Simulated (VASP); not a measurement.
# Ge4S (P6/mmm) in VASP: single point with PBE

Aim: the single point of Ge4S with PBE.

Everything below comes from runs of VASP 6.6.1. Logs are shortened: lines on timing, memory, paths and dates and some standing lists are left out, and cuts for length are marked.

### Step 1. The cell of the first run

Symmetry: P6/mmm, No. 191, hexagonal system. The conventional cell has a = 4.575 Å, b = 4.575 Å, c = 5.702 Å, α = 90.00°, β = 90.00°, γ = 120.00°. Within 3.5 Å of Ge (site symmetry 3m) lie 5 Ge at 2.64 to 2.95 Å and 3 S at 2.98 Å. S (site symmetry 6/mmm) has 12 Ge at 2.98 Å within 3.9 Å.

The cell was generated, and may not be a known phase.

### Step 2. Single point, PBE

Input file INCAR:

```
PREC     = Accurate       # precision mode
ENCUT    = 500            # plane-wave cutoff, eV
EDIFF    = 1E-6           # SCF threshold, eV
ISMEAR   = 0              # smearing method
SIGMA    = 0.2            # smearing width, eV
LREAL    = False          # projectors in reciprocal space
LASPH    = True           # aspherical terms in the spheres
NELM     = 120            # most SCF steps
ALGO     = Normal         # electronic algorithm
ISIF     = 2              # what is computed and relaxed
LWAVE    = False          # write WAVECAR
LCHARG   = False          # write CHGCAR
GGA      = PE             # functional
NBANDS   = 39             # bands
GGA_COMPAT= False
```

Input file KPOINTS:

```
regular mesh
0
Gamma
  4 4 3
```

Input file POSCAR:

```
Ge4S
1.0
    4.5745907930      0.0000000000      0.0000000000
   -2.2872953965      3.9617118387      0.0000000000
    0.0000000000      0.0000000000      5.7022606691
Ge S
4 1
Direct
    0.3333333333      0.6666666667      0.2410560213
    0.3333333333      0.6666666667      0.7589439787
    0.6666666667      0.3333333333      0.7589439787
    0.6666666667      0.3333333333      0.2410560213
    0.0000000000      0.0000000000      0.0000000000
```

Potentials or basis: VASP PAW PBE potentials, release 64 (Ge_d, S).

Command:

```bash
> cat potpaw_PBE.64/Ge_d/POTCAR potpaw_PBE.64/S/POTCAR > POTCAR
> mpirun -np 1 vasp_std > vasp.out
```

OUTCAR:

```text
PREC = Accurate
   ENCUT = 500
   EDIFF = 1E-6
   ISMEAR = 0
   LREAL = False
   LASPH = True
   NELM = 120
   ISIF = 2
   GGA = PE

 ion  position               nearest neighbor table
   1  0.333  0.667  0.241-   4 2.64   4 2.64   4 2.64   2 2.75
   2  0.333  0.667  0.759-   3 2.64   3 2.64   3 2.64   1 2.75
   3  0.667  0.333  0.759-   2 2.64   2 2.64   2 2.64   4 2.75
   4  0.667  0.333  0.241-   1 2.64   1 2.64   1 2.64   3 2.75
   5  0.000  0.000  0.000-

  LATTYP: Found a hexagonal cell.
 ALAT       =     4.5745907930
 C/A-ratio  =     1.2465072675

  Lattice vectors:

 A1 = (   4.5745907930,   0.0000000000,   0.0000000000)
 A2 = (  -2.2872953965,   3.9617118387,   0.0000000000)
 A3 = (   0.0000000000,   0.0000000000,   5.7022606691)

Analysis of symmetry for initial positions (statically):
=====================================================================
 Subroutine PRICEL returns:
 Original cell was already a primitive cell.

 Routine SETGRP: Setting up the symmetry group for a
 hexagonal supercell.

 Subroutine GETGRP returns: Found 24 space group operations
 (whereof 24 operations were pure point group operations)
 out of a pool of 24 trial point group operations.

The static configuration has the point symmetry D_6h.

Analysis of symmetry for dynamics (positions and initial velocities):
=====================================================================
 Subroutine PRICEL returns:
 Original cell was already a primitive cell.

 Routine SETGRP: Setting up the symmetry group for a
 hexagonal supercell.

 Subroutine GETGRP returns: Found 24 space group operations
 (whereof 24 operations were pure point group operations)
 out of a pool of 24 trial point group operations.

The dynamic configuration has the point symmetry D_6h.

 Subroutine INISYM returns: Found 24 space group operations
 (whereof 24 operations are pure point group operations),
 and found     1 'primitive' translations

----------------------------------------------------------------------------------------

                                     Primitive cell

  volume of cell :     103.3433

  direct lattice vectors                    reciprocal lattice vectors
     4.574590793  0.000000000  0.000000000     0.218598787  0.126208069  0.000000000
    -2.287295396  3.961711839  0.000000000     0.000000000  0.252416137  0.000000000
     0.000000000  0.000000000  5.702260669     0.000000000  0.000000000  0.175369044

  length of vectors
     4.574590793  4.574590793  5.702260669     0.252416137  0.252416137  0.175369044

  position of ions in fractional coordinates (direct lattice)
     0.333333333  0.666666667  0.241056021
     0.333333333  0.666666667  0.758943979
     0.666666667  0.333333333  0.758943979
     0.666666667  0.333333333  0.241056021
     0.000000000  0.000000000  0.000000000

  ion indices of the primitive-cell ions
   primitive index   ion index
                 1           1
                 2           2
                 3           3
                 4           4
                 5           5

----------------------------------------------------------------------------------------

 KPOINTS: regular mesh

Automatic generation of k-mesh.
 Grid dimensions read from file:
 generate k-points for:    4    4    3

 Generating k-lattice:

  Cartesian coordinates                     Fractional coordinates (reciprocal lattice)
     0.054649697  0.031552017  0.000000000     0.250000000 -0.000000000  0.000000000
     0.000000000  0.063104034  0.000000000     0.000000000  0.250000000  0.000000000
     0.000000000  0.000000000  0.058456348     0.000000000  0.000000000  0.333333333

  Length of vectors
     0.063104034  0.063104034  0.058456348

  Shift w.r.t. Gamma in fractional coordinates (k-lattice)
     0.000000000  0.000000000  0.000000000

 Subroutine IBZKPT returns following result:
 ===========================================

 Found      8 irreducible k-points:

 Following reciprocal coordinates:
            Coordinates               Weight
  0.000000  0.000000  0.000000      1.000000
  0.250000 -0.000000  0.000000      6.000000
  0.500000 -0.000000  0.000000      3.000000
  0.250000  0.250000  0.000000      6.000000
  0.000000  0.000000  0.333333      2.000000
  0.250000 -0.000000  0.333333     12.000000
  0.500000 -0.000000  0.333333      6.000000
  0.250000  0.250000  0.333333     12.000000
   k-points           NKPTS =      8   k-points in BZ     NKDIM =      8   number of bands    NBANDS=     39
   number of dos      NEDOS =    301   number of ions     NIONS =      5
   total plane-waves  NPLWV =  54432
   dimension x,y,z NGX =    36 NGY =   36 NGZ =   42
   dimension x,y,z NGXF=    72 NGYF=   72 NGZF=   84
   ions per type =               4   1
   NGX,Y,Z   is equivalent  to a cutoff of  13.08, 13.08, 12.24 a.u.
   NGXF,Y,Z  is equivalent  to a cutoff of  26.17, 26.17, 24.49 a.u.
 SYSTEM =  unknown system
   PREC   = accura    normal or accurate (medium, high low for compatibility)
   ISTART =      0    job   : 0-new  1-cont  2-samecut
   ICHARG =      2    charge: 1-file 2-atom 10-const
   ISPIN  =      1    spin polarized calculation?
   LNONCOLLINEAR =      F non collinear calculations
   LSORBIT =      F    spin-orbit coupling
   LASPH  =      T    aspherical Exc in radial PAW
   ENCUT  =  500.0 eV  36.75 Ry    6.06 a.u.   8.34  8.34 10.40*2*pi/ulx,y,z
   NELM   =    120;   NELMIN=  2; NELMDL= -5     # of ELM steps
   EDIFF  = 0.1E-05   stopping-criterion for ELM
   LREAL  =      F    real-space projection
   EDIFFG = 0.1E-04   stopping-criterion for IOM
   NSW    =      0    number of steps for IOM
   IBRION =     -1    ionic relax: 0-MD 1-quasi-New 2-CG
   NFREE  =      0    steps in history (QN), initial steepest desc. (CG)
   ISIF   =      2    stress and relaxation
   ISYM   =      2    0-nonsym 1-usesym 2-fastsym
   POTIM  = 0.5000    time-step for ionic-motion
   TEBEG  =    0.0;   TEEND  =   0.0 temperature during run
   PSTRESS=    0.0 pullay stress
   NELECT =      62.0000    total number of electrons
   NUPDOWN=      -1.0000    fix difference up-down
   EMIN   =  10.00;   EMAX   =-10.00  energy-range for DOS
   EFERMI =   0.00;   METHOD = LEGACY
   ISMEAR =     0;   SIGMA  =   0.20  broadening in eV -4-tet -1-fermi 0-gaus
   EFERMI_NEDOS =   21; number of points for ismear=-14 and -15
   IALGO  =     38    algorithm
   IMIX   =      4    mixing-type and parameters
     AMIX     =   0.40;   BMIX     =  1.00
     AMIX_MAG =   1.60;   BMIX_MAG =  1.00
  volume/ion in A,a.u.               =      20.67       139.48
  Fermi-wavevector in a.u.,A,eV,Ry     =   1.380738  2.609217 25.938662  1.906438
  Thomas-Fermi vector in A             =   2.505587
   LORBIT       =      0    0 simple, 1 ext, 2 COOP (PROOUT), +10 PAW based schemes
   GGA     = PE    functional components
   LHFCALC =     F    Hartree Fock is set to
   AEXX    =    0.0000 exact exchange contribution
   IVDW    =     0    specifies the selected vdW correction
   LEPSILON=     F    determine dielectric tensor
   LRPA    =     F    only Hartree local field effects (RPA)
 non-spin polarized calculation
 Gauss-broadening in eV      SIGMA  =   0.20
  energy-cutoff  :      500.00
  volume of cell :      103.34
 maximum number of plane-waves:      2667
 NGX is ok and might be reduce to    36

 number of electron      62.0000005 magnetization

 Free energy of the ion-electron system (eV)
  ---------------------------------------------------
  ext. energy  EPLUGINS =         0.00000000
  ---------------------------------------------------
  free energy    TOTEN  =       -20.45753472 eV

  energy without entropy =      -20.40598578  energy(sigma->0) =      -20.43176025

 E-fermi :   5.4386     XC(G=0): -10.4048

 val. band max:        5.3740097494   @ k =   0.2500   0.2500   0.3333
 cond. band min:       5.5655006651   @ k =   0.5000  -0.0000   0.0000
 fundamental gap:      0.1914909157
 Fermi energy:         5.4385873988

 k-point     1 :       0.0000    0.0000    0.0000
  band No.  band energies     occupation
      1     -19.2859      2.00000
      2     -19.2087      2.00000
      3     -19.2087      2.00000
      4     -19.1947      2.00000
      5     -19.1947      2.00000
      6     -19.1889      2.00000
[... 31 lines left out ...]
     38       9.7178      0.00000
     39      11.1377      0.00000

 k-point     2 :       0.2500   -0.0000    0.0000
  band No.  band energies     occupation
      1     -19.2807      2.00000
      2     -19.2349      2.00000
      3     -19.2226      2.00000
      4     -19.2152      2.00000
      5     -19.2119      2.00000
      6     -19.2115      2.00000
[... 31 lines left out ...]
     38      10.8010      0.00000
     39      11.8496      0.00000

 k-point     3 :       0.5000   -0.0000    0.0000
  band No.  band energies     occupation
      1     -19.2663      2.00000
      2     -19.2659      2.00000
      3     -19.2408      2.00000
      4     -19.2330      2.00000
      5     -19.2297      2.00000
      6     -19.2155      2.00000
[... 31 lines left out ...]
     38      11.7441      0.00000
     39      11.8239      0.00000

 k-point     4 :       0.2500    0.2500    0.0000
  band No.  band energies     occupation
      1     -19.2720      2.00000
      2     -19.2535      2.00000
      3     -19.2523      2.00000
      4     -19.2489      2.00000
      5     -19.2182      2.00000
      6     -19.2022      2.00000
[... 31 lines left out ...]
     38      11.8341      0.00000
     39      11.9530      0.00000

 k-point     5 :       0.0000    0.0000    0.3333
  band No.  band energies     occupation
      1     -19.2572      2.00000
      2     -19.1989      2.00000
      3     -19.1989      2.00000
      4     -19.1924      2.00000
      5     -19.1924      2.00000
      6     -19.1891      2.00000
[... 31 lines left out ...]
     38      11.2276      0.00000
     39      11.2276      0.00000

 k-point     6 :       0.2500   -0.0000    0.3333
  band No.  band energies     occupation
      1     -19.2546      2.00000
      2     -19.2232      2.00000
      3     -19.2213      2.00000
      4     -19.2168      2.00000
      5     -19.2156      2.00000
      6     -19.1994      2.00000
[... 31 lines left out ...]
     38      10.4604      0.00000
     39      10.6375      0.00000

 k-point     7 :       0.5000   -0.0000    0.3333
  band No.  band energies     occupation
      1     -19.2539      2.00000
      2     -19.2399      2.00000
      3     -19.2393      2.00000
      4     -19.2346      2.00000
      5     -19.2342      2.00000
      6     -19.2028      2.00000
[... 31 lines left out ...]
     38      11.3477      0.00000
     39      12.1438      0.00000

 k-point     8 :       0.2500    0.2500    0.3333
  band No.  band energies     occupation
      1     -19.2592      2.00000
      2     -19.2509      2.00000
      3     -19.2399      2.00000
      4     -19.2351      2.00000
      5     -19.2079      2.00000
      6     -19.2054      2.00000
[... 31 lines left out ...]
     38      10.3992      0.00000
     39      11.2895      0.00000

------------------------ aborting loop because EDIFF is reached ----------------------------------------

  FORCE on cell =-STRESS in cart. coord.  units (eV):
  Direction    XX          YY          ZZ          XY          YZ          ZX
  --------------------------------------------------------------------------------------
  -------------------------------------------------------------------------------------
  Total       -0.1200945     -0.1200945      0.0208061      0.0000000     -0.0000000      0.0000000
  in kB       -1.8618798     -1.8618798      0.3225660      0.0000000     -0.0000000      0.0000000
  external PRESSURE =      -1.1337312 kB  Pullay stress =       0.0000000 kB

 VOLUME and BASIS-vectors are now :
 -----------------------------------------------------------------------------
  energy-cutoff  :      500.00
  volume of cell :      103.34
      direct lattice vectors                 reciprocal lattice vectors
     4.574590793  0.000000000  0.000000000     0.218598787  0.126208069  0.000000000
    -2.287295396  3.961711839  0.000000000     0.000000000  0.252416137  0.000000000
     0.000000000  0.000000000  5.702260669     0.000000000  0.000000000  0.175369044

 POSITION                                       TOTAL-FORCE (eV/Angst)
 -----------------------------------------------------------------------------------
     -0.00000      2.64114      1.37456        -0.000000     -0.000000     -0.005887
     -0.00000      2.64114      4.32770        -0.000000     -0.000000      0.005887
      2.28730      1.32057      4.32770         0.000000      0.000000      0.005887
      2.28730      1.32057      1.37456         0.000000      0.000000     -0.005887
      0.00000      0.00000      0.00000        -0.000000      0.000000     -0.000000
 -----------------------------------------------------------------------------------
    total drift:                                0.000000      0.000000      0.000000

  FREE ENERGIE OF THE ION-ELECTRON SYSTEM (eV)
  ---------------------------------------------------
  free  energy   TOTEN  =       -20.4575347186 eV

  energy  without entropy=      -20.4059857780  energy(sigma->0) =      -20.43176025
```

It took 47 s on 1 thread of Intel Xeon (Emerald Rapids), shared host; peak memory 0.22 GiB.

Results:

```yaml
Free_energy: -20.4575 eV
Pressure: -0.1 GPa
Largest_force: 0.006 eV/Å
Band_gap_on_the_k_mesh: zero (bands 31 and 32 overlap by 1.60 eV)
```

Forces in eV/Å, atoms in the order of the input:
```
Ge   0.000  0.000 -0.006
Ge   0.000  0.000  0.006
Ge   0.000  0.000  0.006
Ge   0.000  0.000 -0.006
S    0.000  0.000  0.000
```

Stress tensor (GPa, compression positive):
```
-0.19  0.00  0.00
 0.00 -0.19  0.00
 0.00  0.00  0.03
```

Caveat: the k points lie up to 0.40 Å⁻¹ apart, too coarse for converged energies and pressures of a metal.

The gap in the log of VASP goes by the Fermi energy; the results here count the filled bands.